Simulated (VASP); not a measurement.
# MoSe2 (P6_3/mmc) in VASP: a series of runs, part 2 of 2

VASP 6.6.1.

## Step 3: Relaxation of cell and atoms, PBE+D4

This run uses another cell than the first one, of 19.74 Å³/atom.

Contents of INCAR:

```
SYSTEM = MoSe2
  PREC = Accurate
  ENCUT = 500
  EDIFF = 1E-7
  ISMEAR = -1
  SIGMA = 0.02
  LREAL = .False.
  LASPH = .True.
  NELM = 120
  ALGO = Normal
  ISIF = 3
  LWAVE = .False.
  LCHARG = .False.
  GGA = PE
  IVDW = 13
  IBRION = 2
  NSW = 80
  EDIFFG = -0.005
  GGA_COMPAT = .False.
  NELMIN = 4
```

Contents of KPOINTS:

```
regular mesh
0
Gamma
  12 12 2
  0 0 0
```

Contents of POSCAR:

```
MoSe2
1.0
    3.2768717159      0.0000000000      0.0000000000
   -1.6384358580      2.8378541509      0.0000000000
    0.0000000000      0.0000000000     12.7365489164
Mo Se
2 4
Direct
    0.3333333333      0.6666666667      0.2500000000
    0.6666666667      0.3333333333      0.7500000000
    0.3333333333      0.6666666667      0.6185647446
    0.6666666667      0.3333333333      0.1185647446
    0.3333333333      0.6666666667      0.8814352554
    0.6666666667      0.3333333333      0.3814352554
```

Potentials or basis: VASP PAW PBE potentials, release 64 (Mo_sv, Se).

The run is started by

```bash
cat potpaw_PBE.64/Mo_sv/POTCAR potpaw_PBE.64/Se/POTCAR > POTCAR
mpirun -np 1 vasp_std > vasp.out
```

OUTCAR:

```text
SYSTEM = MoSe2
   PREC = Accurate
   ENCUT = 500
   EDIFF = 1E-7
   ISMEAR = -1
   LREAL = .False.
   LASPH = .True.
   NELM = 120
   ISIF = 3
   GGA = PE
   IVDW = 13
   IBRION = 2
   NSW = 80
   EDIFFG = -0.005
   NELMIN = 4

 ion  position               nearest neighbor table
   1  0.333  0.667  0.250-   4 2.53   6 2.53   4 2.53   6 2.53   4 2.53   6 2.53
   2  0.667  0.333  0.750-   3 2.53   5 2.53   3 2.53   5 2.53   3 2.53   5 2.53
   3  0.333  0.667  0.619-   2 2.53   2 2.53   2 2.53
   4  0.667  0.333  0.119-   1 2.53   1 2.53   1 2.53
   5  0.333  0.667  0.881-   2 2.53   2 2.53   2 2.53
   6  0.667  0.333  0.381-   1 2.53   1 2.53   1 2.53

  LATTYP: Found a hexagonal cell.
 ALAT       =     3.2768717159
 C/A-ratio  =     3.8868011996

  Lattice vectors:

 A1 = (   3.2768717159,   0.0000000000,   0.0000000000)
 A2 = (  -1.6384358580,   2.8378541509,   0.0000000000)
 A3 = (   0.0000000000,   0.0000000000,  12.7365489164)

Analysis of symmetry for initial positions (statically):
=====================================================================
 Subroutine PRICEL returns:
 Original cell was already a primitive cell.

 Routine SETGRP: Setting up the symmetry group for a
 hexagonal supercell.

 Subroutine GETGRP returns: Found 24 space group operations
 (whereof 12 operations were pure point group operations)
 out of a pool of 24 trial point group operations.

The static configuration has the point symmetry D_3d.
 The point group associated with its full space group is D_6h.

Analysis of symmetry for dynamics (positions and initial velocities):
=====================================================================
 Subroutine PRICEL returns:
 Original cell was already a primitive cell.

 Routine SETGRP: Setting up the symmetry group for a
 hexagonal supercell.

 Subroutine GETGRP returns: Found 24 space group operations
 (whereof 12 operations were pure point group operations)
 out of a pool of 24 trial point group operations.

The dynamic configuration has the point symmetry D_3d.
 The point group associated with its full space group is D_6h.

 Subroutine INISYM returns: Found 24 space group operations
 (whereof 12 operations are pure point group operations),
 and found     1 'primitive' translations
[... 107 lines left out ...]
   IBRION =      2    ionic relax: 0-MD 1-quasi-New 2-CG
   NFREE  =      1    steps in history (QN), initial steepest desc. (CG)
   ISIF   =      3    stress and relaxation
   ISYM   =      2    0-nonsym 1-usesym 2-fastsym
   POTIM  = 0.5000    time-step for ionic-motion
   TEBEG  =    0.0;   TEEND  =   0.0 temperature during run
   PSTRESS=    0.0 pullay stress
   NELECT =      52.0000    total number of electrons
   NUPDOWN=      -1.0000    fix difference up-down
   EMIN   =  10.00;   EMAX   =-10.00  energy-range for DOS
   EFERMI =   0.00;   METHOD = LEGACY
   ISMEAR =    -1;   SIGMA  =   0.02  broadening in eV -4-tet -1-fermi 0-gaus
   EFERMI_NEDOS =   21; number of points for ismear=-14 and -15
   IALGO  =     38    algorithm
   IMIX   =      4    mixing-type and parameters
     AMIX     =   0.40;   BMIX     =  1.00
     AMIX_MAG =   1.60;   BMIX_MAG =  1.00
  volume/ion in A,a.u.               =      19.74       133.21
  Fermi-wavevector in a.u.,A,eV,Ry     =   1.244253  2.351298 21.064086  1.548167
  Thomas-Fermi vector in A             =   2.378528
   LORBIT       =      0    0 simple, 1 ext, 2 COOP (PROOUT), +10 PAW based schemes
   GGA     = PE    functional components
   LHFCALC =     F    Hartree Fock is set to
   AEXX    =    0.0000 exact exchange contribution
   IVDW    =    13    specifies the selected vdW correction
   LEPSILON=     F    determine dielectric tensor
   LRPA    =     F    only Hartree local field effects (RPA)
 conjugate gradient relaxation of ions
 non-spin polarized calculation
  energy-cutoff  :      500.00
  volume of cell :      118.44
 maximum number of plane-waves:      3054
 NGX is ok and might be reduce to    24

--------------------------------------- Ionic step        1  -------------------------------------------

 number of electron      52.0000004 magnetization

 Free energy of the ion-electron system (eV)
  ---------------------------------------------------
  ext. energy  EPLUGINS =         0.00000000
  ---------------------------------------------------
  free energy    TOTEN  =       -39.80938599 eV

  energy without entropy =      -39.80938599  energy(sigma->0) =      -39.80938599

------------------------ aborting loop because EDIFF is reached ----------------------------------------

  DFT-D4 for vdW energy calculation

  Edisp (eV):   -2.87419
[... 343 lines left out ...]
--------------------------------------- Ionic step        9  -------------------------------------------

 number of electron      52.0000002 magnetization

 Free energy of the ion-electron system (eV)
  ---------------------------------------------------
  ext. energy  EPLUGINS =         0.00000000
  ---------------------------------------------------
  free energy    TOTEN  =       -39.83735118 eV

  energy without entropy =      -39.83735118  energy(sigma->0) =      -39.83735118

 E-fermi :   6.9627     XC(G=0): -10.7699

 val. band max:        6.5851849194   @ k =   0.0000   0.0000   0.0000
 cond. band min:       7.3875687368   @ k =   0.1667   0.1667   0.0000
 fundamental gap:      0.8023838174
 Fermi energy:         6.9627225440

 k-point     1 :       0.0000    0.0000    0.0000
  band No.  band energies     occupation
      1     -54.6001      2.00000
      2     -54.6001      2.00000
      3     -28.7675      2.00000
      4     -28.7674      2.00000
      5     -28.5736      2.00000
      6     -28.5736      2.00000
[... 805 lines left out ...]
     30       8.2283      0.00000
     31       9.4880      0.00000

 [... further k-points ...]

------------------------ aborting loop because EDIFF is reached ----------------------------------------

  DFT-D4 for vdW energy calculation

  Edisp (eV):   -2.84782
[... 29 lines left out ...]
  FREE ENERGIE OF THE ION-ELECTRON SYSTEM (eV)
  ---------------------------------------------------
  free  energy   TOTEN  =       -42.6851760772 eV

  energy  without entropy=      -42.6851760771  energy(sigma->0) =      -42.68517608

 reached required accuracy - stopping structural energy minimisation
```

OSZICAR:

```text
N       E                     dE             d eps       ncg     rms          rms(c)
DAV:   1     0.436844154153E+03    0.43684E+03   -0.28537E+04  2676   0.152E+03
DAV:   2    -0.175977752241E+02   -0.45444E+03   -0.44432E+03  2962   0.382E+02
DAV:   3    -0.412279981709E+02   -0.23630E+02   -0.23397E+02  2979   0.749E+01
[... 92 lines left out ...]
DAV:   3    -0.398373702959E+02    0.17716E-03   -0.13781E-03  2630   0.153E-01    0.345E-02
DAV:   4    -0.398373480537E+02    0.22242E-04   -0.13876E-04  2527   0.704E-02    0.125E-02
DAV:   5    -0.398373499984E+02   -0.19447E-05   -0.17024E-05  2975   0.211E-02    0.142E-02
DAV:   6    -0.398373512251E+02   -0.12267E-05   -0.51981E-06  2711   0.103E-02    0.225E-03
DAV:   7    -0.398373511773E+02    0.47764E-07   -0.63984E-07  2392   0.509E-03
   9 F= -.42685176E+02 E0= -.42685176E+02  d E =-.618583E-06
```

Wall time 22 min (1 thread of Oxide Virtual Turin-like, shared host); peak memory 0.27 GiB.

What came out:

- Free energy: -42.6852 eV
- Relaxed volume: 19.94 Å³/atom
- Relaxed cell: a = 3.283 Å, b = 3.283 Å, c = 12.819 Å, α = 90.00°, β = 90.00°, γ = 120.00°
- Space group after relaxing (to 0.1 Å): P6_3/mmc (No. 194)
- Energy gained by relaxing: 0.3 meV/atom
- Ionic steps: 9
- Pressure after relaxing: 0.0 GPa
- Band gap on the k mesh: 0.80 eV (least direct gap 1.45 eV)
- Dispersion energy per atom: -0.475 eV

Forces in eV/Å, atoms in the order of the input:
```
Mo   0.000  0.000  0.000
Mo   0.000  0.000  0.000
Se   0.000  0.000  0.002
Se   0.000  0.000  0.002
Se   0.000  0.000 -0.002
Se   0.000  0.000 -0.002
```

The path:
```tsv
step	energy change (eV)	largest force (eV/Å)	pressure (GPa)	volume (Å³)
1	0.0000	0.0293	0.61	118.44
2	0.0018	0.1625	-0.94	119.74
3	-0.0009	0.0428	0.03	118.92
4	-0.0012	0.0274	0.01	119.07
5	-0.0012	0.0098	-0.01	119.24
6	-0.0014	0.0062	0.00	119.33
7	-0.0016	0.0040	0.05	119.58
8	-0.0016	0.0183	-0.13	119.75
9	-0.0016	0.0021	0.00	119.63
```

Final structure:
```
Mo Se
1.0
     3.28265    0.00000    0.00000
    -1.64133    2.84286    0.00000
     0.00000    0.00000   12.81893
Mo Se
2 4
Direct
  0.33333 0.66667 0.25000
  0.66667 0.33333 0.75000
  0.33333 0.66667 0.61933
  0.66667 0.33333 0.11933
  0.33333 0.66667 0.88067
  0.66667 0.33333 0.38067
```

A k mesh can miss the band edges. Expect the measured gap to be larger: semilocal functionals such as PBE lack the derivative discontinuity.
